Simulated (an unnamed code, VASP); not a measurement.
# HC4 in VASP and in the unnamed code

```
CELL_PARAMETERS angstrom
5.05104 0.00000 0.00000
0.00000 2.52552 0.00000
0.00000 0.00000 22.37075
ATOMIC_POSITIONS crystal
C 0.91136 0.00000 0.36390
C 0.59028 0.00000 0.36314
C 0.51762 0.50000 0.39922
C 0.98164 0.50000 0.40028
C 0.25255 0.50000 0.43590
C 0.74583 0.50000 0.44429
C 0.74627 0.00000 0.48248
C 0.25273 0.00000 0.47744
C 0.49727 0.00000 0.52256
C 0.00373 0.00000 0.51752
C 0.00417 0.50000 0.55571
C 0.49745 0.50000 0.56410
C 0.76836 0.50000 0.59972
C 0.23238 0.50000 0.60078
C 0.15972 0.00000 0.63686
C 0.83864 0.00000 0.63610
H 0.24260 0.00000 0.68234
H 0.75162 0.00000 0.68119
H 0.99838 0.00000 0.31881
H 0.50740 0.00000 0.31766
```

Alike in both runs: functional PBE; k mesh 6 × 10 × 1; occupations gaussian, width 0.03 eV; no spin polarisation.

The unnamed code relaxed the structure, and its values are those at the end. VASP's run is a single point on that final structure, the one shown.

|  | VASP | unnamed code |
| --- | --- | --- |
| version | VASP 6.6.1 | unnamed code |
| potentials or method | VASP PAW PBE potentials, release 64 (C, H) | scalar-relativistic, plane waves, PAW |
| plane-wave cutoff (eV) | 520 | 420 |
| valence electrons in the cell | 68 | 68 |

VASP gave:

| Quantity | Value |
| --- | --- |
| gap on the k mesh at the Fermi level (eV) | 3.50 |
| least direct gap on the mesh (eV) | 3.55 |
| rms of the force components (eV/Å) | 0.010 |

Question: Which values does the unnamed code return?

Answer: gap on the k mesh at the Fermi level (eV): 3.50; least direct gap on the mesh (eV): 3.54; rms of the force components (eV/Å): 0.001.

The functional is the same, so the differences come from potentials, cutoffs and numerics. The unnamed code's warnings: xc potential rough in thin density.

Time and hardware:

|  | VASP | unnamed code |
| --- | --- | --- |
| wall time | not given | 92 s |
| run on | 1 core | 4 threads |
| processor | virtual AMD Turin | Intel Xeon Platinum 8259CL (Skylake/Cascade Lake) |
| launch command | `mpirun -np 1 vasp_std > vasp.out` | `dft run input.yaml --threads 4 --pin off --max-ram 10240MiB --backend cpu --events-out ev --progress --plain --runs-dir out` |

Each run was timed once on a shared host, so it is rough. The unnamed code's time covers its whole relaxation, of 9 steps. The unnamed code was a development build. These times show the scale of the cost.
